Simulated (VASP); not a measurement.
# Si2Ni (P1) in VASP: relaxation of cell and atoms with PBEsol

Aim: the relaxation of cell and atoms of Si2Ni with PBEsol.

Everything below comes from runs of VASP 6.6.1. Logs are shortened: lines on timing, memory, paths and dates and some standing lists are left out, and cuts for length are marked.

## (1) The cell of the first run

The typed cell holds 3 atoms: a = 3.598 Å, b = 3.768 Å, c = 3.822 Å, α = 61.36°, β = 63.71°, γ = 64.00°.

## (2) Relaxation of cell and atoms, PBEsol

The input, INCAR:

```
ALGO = Fast
EDIFF = 1E-6
EDIFFG = -0.01
ENCUT = 600
GGA = PS
IBRION = 2
ISIF = 3
ISMEAR = 0
LASPH = T
LCHARG = F
LREAL = F
LWAVE = F
NELM = 80
NSW = 100
PREC = Accurate
SIGMA = 0.15
```

The input, KPOINTS:

```
k-points
0
Gamma
  12 12 12
```

The input, POSCAR:

```
Si2Ni
1.0
   -0.0852558624      2.5576558733      2.5295397367
    2.7504612378     -0.1282954879      2.5725793622
    2.7741243525      2.6243586134     -0.1519586026
Si Ni
2 1
Direct
    0.2527858124      0.2505081646      0.2500262243
    0.7486708596      0.7499710740      0.7481958665
   -0.0014566720     -0.0004792386      0.0017779091
```

Potentials or basis: VASP PAW PBE potentials, release 64 (Si, Ni).

Run with:

```bash
cat potpaw_PBE.64/Si/POTCAR potpaw_PBE.64/Ni/POTCAR > POTCAR
mpirun -np 1 vasp_std > vasp.out
```

OUTCAR:

```text
EDIFF = 1E-6
   EDIFFG = -0.01
   ENCUT = 600
   GGA = PS
   IBRION = 2
   ISIF = 3
   ISMEAR = 0
   LASPH = T
   LREAL = F
   NELM = 80
   NSW = 100
   PREC = Accurate

 ion  position               nearest neighbor table
   1  0.253  0.251  0.250-   3 2.24   3 2.32   3 2.38   3 2.41   2 2.62   2 2.64   2 2.64   2 2.67
                             2 2.80   2 2.81
   2  0.749  0.750  0.748-   3 2.24   3 2.33   3 2.38   3 2.39   1 2.62   1 2.64   1 2.64   1 2.67
                             1 2.80   1 2.81
   3  0.999  1.000  0.002-   2 2.24   1 2.24   1 2.32   2 2.33   1 2.38   2 2.38   2 2.39   1 2.41

  LATTYP: Found a triclinic cell.
 ALAT       =     6.3036640097
 B/A-ratio  =     0.5708197012
 C/A-ratio  =     0.6144177356
 COS(alpha) =     0.0105119018
 COS(beta)  =     0.3215332614
 COS(gamma) =     0.8393700202

  Lattice vectors:

 A1 = (  -2.6888684901,  -5.1820144867,  -2.3775811341)
 A2 = (   0.0852558624,  -2.5576558733,  -2.5295397367)
 A3 = (  -0.0236631147,  -2.7526541013,   2.7245379648)

Analysis of symmetry for initial positions (statically):
=====================================================================
 Subroutine PRICEL returns:
 Original cell was already a primitive cell.

 Routine SETGRP: Setting up the symmetry group for a
 triclinic supercell.

 Subroutine GETGRP returns: Found  1 space group operations
 (whereof  1 operations were pure point group operations)
 out of a pool of  2 trial point group operations.

The static configuration has the point symmetry C_1 .

Analysis of symmetry for dynamics (positions and initial velocities):
=====================================================================
 Subroutine PRICEL returns:
 Original cell was already a primitive cell.

 Routine SETGRP: Setting up the symmetry group for a
 triclinic supercell.

 Subroutine GETGRP returns: Found  1 space group operations
 (whereof  1 operations were pure point group operations)
 out of a pool of  2 trial point group operations.

The dynamic configuration has the point symmetry C_1 .

 Subroutine INISYM returns: Found  1 space group operations
 (whereof  1 operations are pure point group operations),
 and found     1 'primitive' translations

----------------------------------------------------------------------------------------

                                     Primitive cell

  volume of cell :      39.0550

  direct lattice vectors                    reciprocal lattice vectors
    -0.085255862  2.557655873  2.529539737    -0.172368987  0.193435062  0.193934178
     2.750461238 -0.128295488  2.572579362     0.179927605 -0.179344459  0.187402192
     2.774124352  2.624358613 -0.151958603     0.176783939  0.183759410 -0.179843575

  length of vectors
     3.598255606  3.768243799  3.821794797     0.323633522  0.315686489  0.312031718

  position of ions in fractional coordinates (direct lattice)
     0.252785812  0.250508165  0.250026224
     0.748670860  0.749971074  0.748195866
     0.998543328  0.999520761  0.001777909

  ion indices of the primitive-cell ions
   primitive index   ion index
                 1           1
                 2           2
                 3           3

----------------------------------------------------------------------------------------

 KPOINTS: k-points

Automatic generation of k-mesh.
 Grid dimensions read from file:
 generate k-points for:   12   12   12

 Generating k-lattice:

  Cartesian coordinates                     Fractional coordinates (reciprocal lattice)
    -0.014364082  0.016119589  0.016161182     0.083333333 -0.000000000  0.000000000
     0.014993967 -0.014945372  0.015616849     0.000000000  0.083333333  0.000000000
     0.014731995  0.015313284 -0.014986965     0.000000000 -0.000000000  0.083333333

  Length of vectors
     0.026969460  0.026307207  0.026002643

  Shift w.r.t. Gamma in fractional coordinates (k-lattice)
     0.000000000  0.000000000  0.000000000

 Subroutine IBZKPT returns following result:
 ===========================================

 Found    868 irreducible k-points:

 Following reciprocal coordinates:
            Coordinates               Weight
  0.000000  0.000000  0.000000      1.000000
  0.083333  0.000000 -0.000000      2.000000
  0.166667  0.000000 -0.000000      2.000000
  0.250000  0.000000  0.000000      2.000000
  0.333333  0.000000 -0.000000      2.000000
  0.416667 -0.000000  0.000000      2.000000
[... 16 lines left out ...]
  0.250000  0.166667  0.000000      2.000000
  0.333333  0.166667 -0.000000      2.000000
 [... further k-points ...]
   k-points           NKPTS =    868   k-points in BZ     NKDIM =    868   number of bands    NBANDS=     13
   number of dos      NEDOS =    301   number of ions     NIONS =      3
   total plane-waves  NPLWV =  28800
   dimension x,y,z NGX =    30 NGY =   30 NGZ =   32
   dimension x,y,z NGXF=    60 NGYF=   60 NGZF=   64
   ions per type =               2   1
   NGX,Y,Z   is equivalent  to a cutoff of  13.86, 13.24, 13.92 a.u.
   NGXF,Y,Z  is equivalent  to a cutoff of  27.72, 26.47, 27.84 a.u.
 SYSTEM =  unknown system
   PREC   = accura    normal or accurate (medium, high low for compatibility)
   ISTART =      0    job   : 0-new  1-cont  2-samecut
   ICHARG =      2    charge: 1-file 2-atom 10-const
   ISPIN  =      1    spin polarized calculation?
   LNONCOLLINEAR =      F non collinear calculations
   LSORBIT =      F    spin-orbit coupling
   LASPH  =      T    aspherical Exc in radial PAW
   ENCUT  =  600.0 eV  44.10 Ry    6.64 a.u.   7.19  7.53  7.63*2*pi/ulx,y,z
   NELM   =     80;   NELMIN=  2; NELMDL= -5     # of ELM steps
   EDIFF  = 0.1E-05   stopping-criterion for ELM
   LREAL  =      F    real-space projection
   EDIFFG = -.1E-01   stopping-criterion for IOM
   NSW    =    100    number of steps for IOM
   IBRION =      2    ionic relax: 0-MD 1-quasi-New 2-CG
   NFREE  =      1    steps in history (QN), initial steepest desc. (CG)
   ISIF   =      3    stress and relaxation
   ISYM   =      2    0-nonsym 1-usesym 2-fastsym
   POTIM  = 0.5000    time-step for ionic-motion
   TEBEG  =    0.0;   TEEND  =   0.0 temperature during run
   PSTRESS=    0.0 pullay stress
   NELECT =      18.0000    total number of electrons
   NUPDOWN=      -1.0000    fix difference up-down
   EMIN   =  10.00;   EMAX   =-10.00  energy-range for DOS
   EFERMI =   0.00;   METHOD = LEGACY
   ISMEAR =     0;   SIGMA  =   0.15  broadening in eV -4-tet -1-fermi 0-gaus
   EFERMI_NEDOS =   21; number of points for ismear=-14 and -15
   IALGO  =     68    algorithm
   IMIX   =      4    mixing-type and parameters
     AMIX     =   0.40;   BMIX     =  1.00
     AMIX_MAG =   1.60;   BMIX_MAG =  1.00
  volume/ion in A,a.u.               =      13.02        87.85
  Fermi-wavevector in a.u.,A,eV,Ry     =   1.264562  2.389675 21.757298  1.599116
  Thomas-Fermi vector in A             =   2.397860
   LORBIT       =      0    0 simple, 1 ext, 2 COOP (PROOUT), +10 PAW based schemes
   GGA     = PS    functional components
   LHFCALC =     F    Hartree Fock is set to
   AEXX    =    0.0000 exact exchange contribution
   IVDW    =     0    specifies the selected vdW correction
   LEPSILON=     F    determine dielectric tensor
   LRPA    =     F    only Hartree local field effects (RPA)
 conjugate gradient relaxation of ions
 non-spin polarized calculation
 RMM-DIIS sequential band-by-band and
 Gauss-broadening in eV      SIGMA  =   0.15
  energy-cutoff  :      600.00
  volume of cell :       39.06
 maximum number of plane-waves:      1320
 NGX is ok and might be reduce to    30

--------------------------------------- Ionic step        1  -------------------------------------------

 number of electron      18.0000000 magnetization

 Free energy of the ion-electron system (eV)
  ---------------------------------------------------
  ext. energy  EPLUGINS =         0.00000000
  ---------------------------------------------------
  free energy    TOTEN  =       -18.85010686 eV

  energy without entropy =      -18.83975488  energy(sigma->0) =      -18.84493087

------------------------ aborting loop because EDIFF is reached ----------------------------------------

  FORCE on cell =-STRESS in cart. coord.  units (eV):
  Direction    XX          YY          ZZ          XY          YZ          ZX
  --------------------------------------------------------------------------------------
  -------------------------------------------------------------------------------------
  Total       -0.3027137      0.6672384      0.8976542      0.7942845      2.4084746      1.1857943
  in kB      -12.4184040     27.3725136     36.8249954     32.5844024     98.8042734     48.6455387
  external PRESSURE =      17.2597017 kB  Pullay stress =       0.0000000 kB
[... 92 lines left out ...]
  FREE ENERGIE OF THE ION-ELECTRON SYSTEM (eV)
  ---------------------------------------------------
  free  energy   TOTEN  =       -18.9626913473 eV

  energy  without entropy=      -18.9520045818  energy(sigma->0) =      -18.95734796

[... ionic steps 4 to 24 ...]

--------------------------------------- Ionic step       25  -------------------------------------------

 number of electron      17.9999998 magnetization

------------------------ aborting loop because EDIFF is reached ----------------------------------------
[... 69 lines left out ...]
--------------------------------------- Ionic step       27  -------------------------------------------

 number of electron      17.9999998 magnetization

 Free energy of the ion-electron system (eV)
  ---------------------------------------------------
  ext. energy  EPLUGINS =         0.00000000
  ---------------------------------------------------
  free energy    TOTEN  =       -18.98484091 eV

  energy without entropy =      -18.97438703  energy(sigma->0) =      -18.97961397

 E-fermi :  10.4812     XC(G=0): -11.7382

 val. band max:       10.4654683399   @ k =  -0.1667   0.4167   0.4167
 cond. band min:      10.4838081989   @ k =  -0.3333  -0.2500   0.0833
 fundamental gap:      0.0183398590
 Fermi energy:        10.4811831499

 k-point     1 :       0.0000    0.0000    0.0000
  band No.  band energies     occupation
      1      -3.4459      2.00000
      2       5.2136      2.00000
      3       5.2141      2.00000
      4       5.2170      2.00000
      5       6.9173      2.00000
      6       6.9191      2.00000
      7      10.2890      1.93003
      8      12.2086      0.00000
      9      12.2115      0.00000
     10      12.2179      0.00000
     11      12.7221      0.00000
     12      12.7319      0.00000
     13      12.7360      0.00000
[... 354 lines left out ...]
  band No.  band energies     occupation
      1      -1.9505      2.00000
      2       3.2902      2.00000
      3       5.4222      2.00000
      4       5.4357      2.00000
      5       6.1994      2.00000
      6       7.1014      2.00000
      7       7.5261      2.00000
      8       8.7384      2.00000
      9       9.1920      2.00000
     10      10.8232      0.00126
     11      13.5267      0.00000
     12      14.5724      0.00000
     13      14.6836      0.00000

 [... further k-points ...]

------------------------ aborting loop because EDIFF is reached ----------------------------------------

  FORCE on cell =-STRESS in cart. coord.  units (eV):
  Direction    XX          YY          ZZ          XY          YZ          ZX
  --------------------------------------------------------------------------------------
  -------------------------------------------------------------------------------------
  Total       -0.0250993     -0.0181528     -0.0160326      0.0004507     -0.0075628     -0.0026820
  in kB       -1.0270077     -0.7427724     -0.6560165      0.0184432     -0.3094533     -0.1097427
  external PRESSURE =      -0.8085989 kB  Pullay stress =       0.0000000 kB
[... 18 lines left out ...]
  FREE ENERGIE OF THE ION-ELECTRON SYSTEM (eV)
  ---------------------------------------------------
  free  energy   TOTEN  =       -18.9848409136 eV

  energy  without entropy=      -18.9743870341  energy(sigma->0) =      -18.97961397

 reached required accuracy - stopping structural energy minimisation
```

It took 1.8 h on 1 thread of Oxide Virtual Turin-like, shared host; peak memory 0.67 GiB.

Results:

* Free energy: -18.9848 eV
* Relaxed volume: 13.05 Å³/atom
* Relaxed cell: a = 3.811 Å, b = 3.812 Å, c = 3.813 Å, α = 59.97°, β = 59.99°, γ = 60.00°
* Space group after relaxing (to 0.1 Å): Fm-3m (No. 225)
* Energy gained by relaxing: 44.9 meV/atom
* Ionic steps: 27
* Pressure after relaxing: -0.1 GPa
* Largest force after relaxing: 0.008 eV/Å
* Band gap on the k mesh: zero (bands 9 and 10 overlap by 2.14 eV)

Forces in eV/Å, atoms in the order of the input:
```
Si  -0.003  0.003  0.003
Si   0.005 -0.002 -0.006
Ni  -0.002 -0.001  0.003
```

Step by step:
```csv
step,energy change (eV),largest force (eV/Å),pressure (GPa),volume (Å³)
1,0.0000,0.6186,1.73,39.06
2,-0.1046,0.3888,-2.01,39.77
3,-0.1126,0.2172,-1.73,39.62
4,-0.1228,0.1937,1.17,38.89
5,-0.1228,0.1935,1.17,38.86
6,-0.1310,0.0892,0.52,39.01
7,-0.1334,0.0825,0.07,39.13
8,-0.1334,0.0924,-0.08,39.15
9,-0.1347,0.0172,-0.03,39.15
10,-0.1347,0.0195,-0.19,39.15
11,-0.1346,0.0063,0.26,39.05
12,-0.1347,0.0165,-0.11,39.12
13,-0.1347,0.0058,0.14,39.09
14,-0.1347,0.0100,0.10,39.10
15,-0.1347,0.0103,0.13,39.10
16,-0.1347,0.0127,0.04,39.11
17,-0.1347,0.0103,0.22,39.11
18,-0.1347,0.0118,0.11,39.11
19,-0.1347,0.0108,0.03,39.12
20,-0.1347,0.0091,0.48,39.12
21,-0.1347,0.0100,-0.10,39.12
22,-0.1347,0.0094,0.23,39.12
23,-0.1347,0.0132,0.07,39.15
24,-0.1347,0.0137,-0.12,39.16
25,-0.1347,0.0128,0.03,39.15
26,-0.1347,0.0103,-0.36,39.15
27,-0.1347,0.0076,-0.08,39.16
```

Final structure:
```yaml
crystal:
  lattice:
    - [-0.00037, 2.69475, 2.69504]
    - [2.69573, 0.00057, 2.69580]
    - [2.69630, 2.69556, 0.00184]
  atoms:
    - { symbol: Si, position: [0.24981, 0.25002, 0.25002] }
    - { symbol: Si, position: [0.75025, 0.75001, 0.74989] }
    - { symbol: Ni, position: [0.99994, 0.99997, 0.00009] }
```

Caveat: the PAW data sets were made with another functional, which shifts forces and pressure a little. Spin polarisation is off, so any magnetic state and its effect on volume and gap are missing.
